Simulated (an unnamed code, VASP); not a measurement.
# One calculation of Tl, two programs

INCAR

```
SYSTEM = Tl
ALGO     = Normal         ! electronic algorithm
EDIFF    = 1E-6           ! SCF threshold, eV
ENCUT    = 520            ! plane-wave cutoff, eV
ISIF     = 2              ! what is computed and relaxed
ISMEAR   = -1             ! smearing method
LASPH    = .TRUE.         ! aspherical terms in the spheres
LCHARG   = .FALSE.        ! write CHGCAR
LREAL    = .FALSE.        ! projectors in reciprocal space
LWAVE    = .FALSE.        ! write WAVECAR
NBANDS   = 20             ! bands
NELM     = 60             ! most SCF steps
PREC     = Accurate       ! precision mode
SIGMA    = 0.01           ! smearing width, eV
```

File KPOINTS:

```
k-points
0
G
  11 11 6
  0 0 0
```

File POSCAR:

```
Tl
1.0
    3.4014029632      0.0000000000      0.0000000000
   -1.7007014816      2.9457013746      0.0000000000
    0.0000000000      0.0000000000      5.4430041633
Tl
2
Direct
    0.3333333333      0.6666666667      0.2500000000
    0.6666666667      0.3333333333      0.7500000000
```

Input for the unnamed code:

```yaml
crystal:
  lattice:
    - [3.4014029632, 0.0, 0.0]
    - [-1.7007014816, 2.9457013746, 0.0]
    - [0.0, 0.0, 5.4430041633]
  atoms:
    - { symbol: Tl, position: [0.3333333333, 0.6666666667, 0.25] }
    - { symbol: Tl, position: [0.6666666667, 0.3333333333, 0.75] }
hamiltonian:
  xc: lda
  pseudopotentials:
    kind: paw
    paw:
      Tl: "pseudopotentials/Tl.paw"
basis:
  ecutwfc: 420
  fft_grid_basis: typed
kpoints:
  mp_grid: { grid: [11, 11, 6], shift: [0, 0, 0] }
magnetization:
  spin_polarized: false
scf:
  occupations: { method: fermi_dirac, width: 0.01 }
  lower_state_search: "off"
output:
  stress: true
```

Alike in both runs: task single point; functional LDA; k mesh 11 × 11 × 6; occupations fermi-dirac, width 0.01 eV; no spin polarisation.

|  | VASP | unnamed code |
| --- | --- | --- |
| version | VASP 6.6.1 | unnamed code |
| potentials or method | VASP PAW LDA potentials, release 64 (Tl_d), cutoff 520 eV | plane waves (420 eV) with PAW, scalar-relativistic |
| valence electrons in the cell | 26 | 26 |

The unnamed code gave:

| Property | Result |
| --- | --- |
| pressure (GPa) | -0.1 |
| traceless stress, the component that is largest in VASP (GPa) | 0.66 |

**Question.** Estimate VASP's values.

**Answer.** Pressure (GPa): 0.0; traceless stress, the component that is largest in VASP (GPa): 0.71.

LDA's correlation is that of Perdew and Zunger in VASP and of Perdew and Wang (1992) in the unnamed code.

Neither program's run includes spin-orbit coupling.

How long it took:

- unnamed code: 1.3 s of wall time on 2 threads of an Arm Neoverse V1, started by `dft run input.yaml --threads 2 --pin off --max-ram 5120MiB --backend cpu --events-out ev --progress --plain --runs-dir out`.

Each run was timed once on a shared host, so it is rough. A time includes anything else that the run computed. The unnamed code was a development build.
